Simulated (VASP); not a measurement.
C, 4 atoms in the cell. The cell holds a slab with vacuum, 4 atoms: a = 2.445 Å, b = 2.445 Å, c = 24.108 Å, α = 90.00°, β = 90.00°, γ = 120.00°.  This cell differs from its parent crystal: atoms displaced along a vibrational mode.

- Program: VASP 6.6.1
- Task: single point
- Functional: LDA
- Potentials or basis: VASP PAW LDA potentials, release 64 (C)
- Cutoff: 520 eV
- k mesh: 18 × 18 × 2
- Occupations: gaussian, width 0.15 eV
- Spin: no spin polarisation
- Dipole correction: no
- Further INCAR settings: ALGO = Normal; EDIFF = 1e-07; NBANDS = 16

Potentials or basis: VASP PAW LDA potentials, release 64 (C).

The run is started by

```console
$ cat potpaw_LDA.64/C/POTCAR > POTCAR
$ mpirun -np 1 vasp_std > vasp.out
```

Hardware: 1 thread of Intel(R) Xeon(R) 6975P-C (Granite Rapids), on a shared host.

**Question.** Estimate the wall time of this run.

**Answer.** Run time: 6.6 min on 1 thread of Intel(R) Xeon(R) 6975P-C (Granite Rapids), with other jobs on the host, peak memory 0.36 GiB. Counts: scf iterations 23, k points 182.
